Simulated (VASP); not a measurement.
# PbO (Pm-3m) in VASP: a series of runs, part 2 of 3

VASP 6.6.1. The steps go on from the part before.

### Step 3. Single point, PBE

The input, INCAR:

```
SYSTEM = PbO
PREC = Accurate ; ENCUT = 600
EDIFF = 1E-6 ; ISMEAR = 0
SIGMA = 0.01 ; LREAL = .FALSE.
LASPH = .TRUE. ; NELM = 120
ALGO = Normal ; ISIF = 2
LWAVE = .FALSE. ; LCHARG = .FALSE.
GGA = PE ; NBANDS = 17
GGA_COMPAT = .FALSE.
```

The input, KPOINTS:

```
regular mesh
0
G
  4 4 4
  0 0 0
```

The input, POSCAR:

```
PbO
1.0
    3.1793716482      0.0000000000      0.0000000000
    0.0000000000      3.1793716482      0.0000000000
    0.0000000000      0.0000000000      3.1793716482
Pb O
1 1
Direct
    0.0000000000      0.0000000000      0.0000000000
    0.5000000000      0.5000000000      0.5000000000
```

Potentials or basis: VASP PAW PBE potentials, release 64 (Pb_d, O).

Command:

```sh
$ cat potpaw_PBE.64/Pb_d/POTCAR potpaw_PBE.64/O/POTCAR > POTCAR
$ mpirun -np 1 vasp_std > vasp.out
```

OUTCAR:

```text
SYSTEM = PbO
   PREC = Accurate
   ENCUT = 600
   EDIFF = 1E-6
   ISMEAR = 0
   LREAL = .FALSE.
   LASPH = .TRUE.
   NELM = 120
   ISIF = 2
   GGA = PE

 ion  position               nearest neighbor table
   1  0.000  0.000  0.000-   2 2.75   2 2.75   2 2.75   2 2.75   2 2.75   2 2.75   2 2.75   2 2.75

   2  0.500  0.500  0.500-   1 2.75   1 2.75   1 2.75   1 2.75   1 2.75   1 2.75   1 2.75   1 2.75

  LATTYP: Found a simple cubic cell.
 ALAT       =     3.1793716482

  Lattice vectors:

 A1 = (   3.1793716482,   0.0000000000,   0.0000000000)
 A2 = (   0.0000000000,   3.1793716482,   0.0000000000)
 A3 = (   0.0000000000,   0.0000000000,   3.1793716482)

Analysis of symmetry for initial positions (statically):
=====================================================================
 Subroutine PRICEL returns:
 Original cell was already a primitive cell.

 Routine SETGRP: Setting up the symmetry group for a
 simple cubic supercell.

 Subroutine GETGRP returns: Found 48 space group operations
 (whereof 48 operations were pure point group operations)
 out of a pool of 48 trial point group operations.

The static configuration has the point symmetry O_h .

Analysis of symmetry for dynamics (positions and initial velocities):
=====================================================================
 Subroutine PRICEL returns:
 Original cell was already a primitive cell.

 Routine SETGRP: Setting up the symmetry group for a
 simple cubic supercell.

 Subroutine GETGRP returns: Found 48 space group operations
 (whereof 48 operations were pure point group operations)
 out of a pool of 48 trial point group operations.

The dynamic configuration has the point symmetry O_h .

 Subroutine INISYM returns: Found 48 space group operations
 (whereof 48 operations are pure point group operations),
 and found     1 'primitive' translations

----------------------------------------------------------------------------------------
[... 96 lines left out ...]
   IMIX   =      4    mixing-type and parameters
     AMIX     =   0.40;   BMIX     =  1.00
     AMIX_MAG =   1.60;   BMIX_MAG =  1.00
  volume/ion in A,a.u.               =      16.07       108.44
  Fermi-wavevector in a.u.,A,eV,Ry     =   1.397688  2.641247 26.579408  1.953531
  Thomas-Fermi vector in A             =   2.520920
   LORBIT       =      0    0 simple, 1 ext, 2 COOP (PROOUT), +10 PAW based schemes
   GGA     = PE    functional components
   LHFCALC =     F    Hartree Fock is set to
   AEXX    =    0.0000 exact exchange contribution
   IVDW    =     0    specifies the selected vdW correction
   LEPSILON=     F    determine dielectric tensor
   LRPA    =     F    only Hartree local field effects (RPA)
 non-spin polarized calculation
 Gauss-broadening in eV      SIGMA  =   0.01
  energy-cutoff  :      600.00
  volume of cell :       32.14
 maximum number of plane-waves:      1108
 NGX is ok and might be reduce to    28

 number of electron      19.9999999 magnetization

 Free energy of the ion-electron system (eV)
  ---------------------------------------------------
  ext. energy  EPLUGINS =         0.00000000
  ---------------------------------------------------
  free energy    TOTEN  =        -9.73280199 eV

  energy without entropy =       -9.73280199  energy(sigma->0) =       -9.73280199

 E-fermi :   6.9771     XC(G=0): -11.3273

 val. band max:        6.9000341816   @ k =   0.2500   0.2500   0.0000
 cond. band min:       7.5616592616   @ k =   0.5000   0.0000   0.0000
 fundamental gap:      0.6616250800
 Fermi energy:         6.9771154733

 k-point     1 :       0.0000    0.0000    0.0000
  band No.  band energies     occupation
      1     -10.0551      2.00000
      2      -9.6269      2.00000
      3      -9.6269      2.00000
      4      -8.9259      2.00000
      5      -8.9259      2.00000
      6      -8.9259      2.00000
[... 177 lines left out ...]
      4      -8.7620      2.00000
      5      -8.7620      2.00000
      6      -8.7149      2.00000
[... 9 lines left out ...]
     16      20.5817      0.00000
     17      26.1283      0.00000

------------------------ aborting loop because EDIFF is reached ----------------------------------------

  FORCE on cell =-STRESS in cart. coord.  units (eV):
  Direction    XX          YY          ZZ          XY          YZ          ZX
  --------------------------------------------------------------------------------------
  -------------------------------------------------------------------------------------
  Total        0.5796757      0.5796757      0.5796757     -0.0000000      0.0000000     -0.0000000
  in kB       28.8982651     28.8982651     28.8982651     -0.0000000      0.0000000     -0.0000000
  external PRESSURE =      28.8982651 kB  Pullay stress =       0.0000000 kB

 VOLUME and BASIS-vectors are now :
 -----------------------------------------------------------------------------
  energy-cutoff  :      600.00
  volume of cell :       32.14
      direct lattice vectors                 reciprocal lattice vectors
     3.179371648  0.000000000  0.000000000     0.314527558  0.000000000  0.000000000
     0.000000000  3.179371648  0.000000000     0.000000000  0.314527558  0.000000000
     0.000000000  0.000000000  3.179371648     0.000000000  0.000000000  0.314527558

 POSITION                                       TOTAL-FORCE (eV/Angst)
 -----------------------------------------------------------------------------------
      0.00000      0.00000      0.00000         0.000000      0.000000      0.000000
      1.58969      1.58969      1.58969         0.000000      0.000000      0.000000
 -----------------------------------------------------------------------------------
    total drift:                               -0.000000      0.000000      0.000000

  FREE ENERGIE OF THE ION-ELECTRON SYSTEM (eV)
  ---------------------------------------------------
  free  energy   TOTEN  =        -9.7328019885 eV

  energy  without entropy=       -9.7328019885  energy(sigma->0) =       -9.73280199
```

It took 7.8 s on 1 thread of Intel Xeon 8481C, shared host; peak memory 0.16 GiB.

Results:

```yaml
Free_energy: -9.7328 eV
Pressure: 2.9 GPa
Band_gap_on_the_k_mesh: 0.66 eV (least direct gap 0.74 eV)
```

Caveat: the k points lie up to 0.49 Å⁻¹ apart; the structure was generated, so it needn't be the stable form of PbO; spin-orbit coupling is left out, which moves the levels of the heavy elements. A k mesh can miss the band edges.

### Step 4. Single point, HSE06

POSCAR is that of step 3.

The input, INCAR.step1:

```
ALGO = Normal ; EDIFF = 1E-5
ENCUT = 520 ; GGA = PE
GGA_COMPAT = False ; ISIF = 2
ISMEAR = 0 ; LASPH = True
LREAL = False ; LWAVE = True
NBANDS = 17 ; NELM = 120
PREC = Accurate ; SIGMA = 0.01
```

The input, INCAR.step2:

```
ALGO = Normal ; EDIFF = 1E-6
ENCUT = 520 ; GGA = PE
GGA_COMPAT = False ; HFSCREEN = 0.2079
ISIF = 2 ; ISMEAR = 0
ISTART = 1 ; LASPH = True
LCHARG = True ; LELF = True
LHFCALC = True ; LREAL = False
LVHAR = True ; LWAVE = False
NBANDS = 17 ; NELM = 120
PREC = Accurate ; PRECFOCK = Normal
SIGMA = 0.01
```

The input, KPOINTS:

```
k-points
0
Gamma
  4 4 4
```

Potentials or basis: VASP PAW PBE potentials, release 64 (Pb_d, O).

Command:

```sh
$ cat potpaw_PBE.64/Pb_d/POTCAR potpaw_PBE.64/O/POTCAR > POTCAR
$ cp INCAR.step1 INCAR
$ mpirun -np 1 vasp_std > vasp.out
$ cp INCAR.step2 INCAR
$ mpirun -np 1 vasp_std > vasp.out
```

OUTCAR:

```text
EDIFF = 1E-6
   ENCUT = 520
   GGA = PE
   HFSCREEN = 0.2079
   ISIF = 2
   ISMEAR = 0
   ISTART = 1
   LASPH = True
   LHFCALC = True
   LREAL = False
   NELM = 120
   PREC = Accurate
   PRECFOCK = Normal

 ion  position               nearest neighbor table
   1  0.000  0.000  0.000-   2 2.75   2 2.75   2 2.75   2 2.75   2 2.75   2 2.75   2 2.75   2 2.75

   2  0.500  0.500  0.500-   1 2.75   1 2.75   1 2.75   1 2.75   1 2.75   1 2.75   1 2.75   1 2.75

  LATTYP: Found a simple cubic cell.
 ALAT       =     3.1793716482

  Lattice vectors:

 A1 = (   3.1793716482,   0.0000000000,   0.0000000000)
 A2 = (   0.0000000000,   3.1793716482,   0.0000000000)
 A3 = (   0.0000000000,   0.0000000000,   3.1793716482)

Analysis of symmetry for initial positions (statically):
=====================================================================
 Subroutine PRICEL returns:
 Original cell was already a primitive cell.

 Routine SETGRP: Setting up the symmetry group for a
 simple cubic supercell.

 Subroutine GETGRP returns: Found 48 space group operations
 (whereof 48 operations were pure point group operations)
 out of a pool of 48 trial point group operations.

The static configuration has the point symmetry O_h .

Analysis of symmetry for dynamics (positions and initial velocities):
=====================================================================
 Subroutine PRICEL returns:
 Original cell was already a primitive cell.

 Routine SETGRP: Setting up the symmetry group for a
 simple cubic supercell.

 Subroutine GETGRP returns: Found 48 space group operations
 (whereof 48 operations were pure point group operations)
 out of a pool of 48 trial point group operations.

The dynamic configuration has the point symmetry O_h .

 Subroutine INISYM returns: Found 48 space group operations
 (whereof 48 operations are pure point group operations),
 and found     1 'primitive' translations

[... 105 lines left out ...]
   LHFCALC =     T    Hartree Fock is set to
   PRECFOCK=normal    Normal, Fast or Accurate (Low or Medium for compatibility)
   ENCUT4O =  -1.0   cutoff for four orbital integrals eV
   NKREDX  =     1    reduce k-point grid by
   NKREDY  =     1    reduce k-point grid by
   NKREDZ  =     1    reduce k-point grid by
   AEXX    =    0.2500 exact exchange contribution
   HFSCREEN=    0.2079 screening length (either q_TF or 0.3 A-1)
   HFSCREENC=   0.2079 screening length for correlation (either q_TF or 0.3 A-1)
   ENCUTFOCK=  -1.0 apply spherical cutoff to Coloumb kernel
   IVDW    =     0    specifies the selected vdW correction
   LEPSILON=     F    determine dielectric tensor
   LRPA    =     F    only Hartree local field effects (RPA)
 non-spin polarized calculation
 Gauss-broadening in eV      SIGMA  =   0.01
  energy-cutoff  :      520.00
  volume of cell :       32.14
 maximum number of plane-waves:       912
 NGX is ok and might be reduce to    24

 number of electron      19.9999997 magnetization

 Free energy of the ion-electron system (eV)
  ---------------------------------------------------
  ext. energy  EPLUGINS =         0.00000000
  ---------------------------------------------------
  free energy    TOTEN  =       -11.96952992 eV

  energy without entropy =      -11.96952992  energy(sigma->0) =      -11.96952992

 E-fermi :   6.7945     XC(G=0):  -9.3052

 val. band max:        6.7434751136   @ k =   0.5000   0.0000   0.0000
 cond. band min:       7.1326548071   @ k =   0.5000   0.0000   0.0000
 fundamental gap:      0.3891796935
 Fermi energy:         6.7944888817

 k-point     1 :       0.0000    0.0000    0.0000
  band No.  band energies     occupation
      1     -12.5941      2.00000
      2     -11.7623      2.00000
      3     -11.7623      2.00000
      4     -11.0565      2.00000
      5     -11.0565      2.00000
      6     -11.0565      2.00000
[... 177 lines left out ...]
      4     -11.2274      2.00000
      5     -10.8735      2.00000
      6     -10.8735      2.00000
[... 9 lines left out ...]
     16      21.5521      0.00000
     17      27.2458      0.00000

------------------------ aborting loop because EDIFF is reached ----------------------------------------

  FORCE on cell =-STRESS in cart. coord.  units (eV):
  Direction    XX          YY          ZZ          XY          YZ          ZX
  --------------------------------------------------------------------------------------
  -------------------------------------------------------------------------------------
  Total       -0.2424067     -0.2424067     -0.2424067     -0.0000000     -0.0000000     -0.0000000
  in kB      -12.0845734    -12.0845734    -12.0845734     -0.0000000     -0.0000000     -0.0000000
  external PRESSURE =     -12.0845734 kB  Pullay stress =       0.0000000 kB

 VOLUME and BASIS-vectors are now :
 -----------------------------------------------------------------------------
  energy-cutoff  :      520.00
  volume of cell :       32.14
      direct lattice vectors                 reciprocal lattice vectors
     3.179371648  0.000000000  0.000000000     0.314527558  0.000000000  0.000000000
     0.000000000  3.179371648  0.000000000     0.000000000  0.314527558  0.000000000
     0.000000000  0.000000000  3.179371648     0.000000000  0.000000000  0.314527558

 POSITION                                       TOTAL-FORCE (eV/Angst)
 -----------------------------------------------------------------------------------
      0.00000      0.00000      0.00000         0.000000      0.000000      0.000000
      1.58969      1.58969      1.58969         0.000000      0.000000      0.000000
 -----------------------------------------------------------------------------------
    total drift:                               -0.000002     -0.000001     -0.000002

  FREE ENERGIE OF THE ION-ELECTRON SYSTEM (eV)
  ---------------------------------------------------
  free  energy   TOTEN  =       -11.9695299152 eV

  energy  without entropy=      -11.9695299152  energy(sigma->0) =      -11.96952992
```

OUTCAR.step1:

```text
EDIFF = 1E-5
   ENCUT = 520
   GGA = PE
   ISIF = 2
   ISMEAR = 0
[... 406 lines left out ...]
 -----------------------------------------------------------------------------------
      0.00000      0.00000      0.00000         0.000000      0.000000      0.000000
      1.58969      1.58969      1.58969         0.000000      0.000000      0.000000
 -----------------------------------------------------------------------------------
    total drift:                                0.000000      0.000000     -0.000000

  FREE ENERGIE OF THE ION-ELECTRON SYSTEM (eV)
  ---------------------------------------------------
  free  energy   TOTEN  =        -9.7314772323 eV

  energy  without entropy=       -9.7314772323  energy(sigma->0) =       -9.73147723
```

Wall time 6.7 min (1 thread of Intel Xeon 8481C, shared host); peak memory 0.25 GiB.

What came out:

```yaml
Free_energy: -11.9695 eV
Pressure: -1.2 GPa
Band_gap_on_the_k_mesh: 0.39 eV
```

Levels at points of the mesh, in eV from the valence-band top:
```tsv
k point	band 8	band 9	band 10	band 11	band 12	band 13
(0.00, 0.00, 0.00)	-2.33	-2.33	-2.33	9.95	9.95	9.95
(0.50, 0.00, 0.00)	-1.45	-1.45	0.00	0.39	8.96	8.96
(0.50, 0.50, 0.00)	-5.26	-5.26	-1.45	4.90	4.90	10.87
(0.50, 0.50, 0.50)	-2.83	-2.83	-2.83	1.38	1.38	1.38
```

Caveat: the k points lie up to 0.49 Å⁻¹ apart; the structure was generated, so it needn't be the stable form of PbO; the PAW data sets were made with another functional, which shifts forces and pressure a little; spin-orbit coupling is left out, which moves the levels of the heavy elements. A k mesh can miss the band edges.

[end of part 2 of 3]
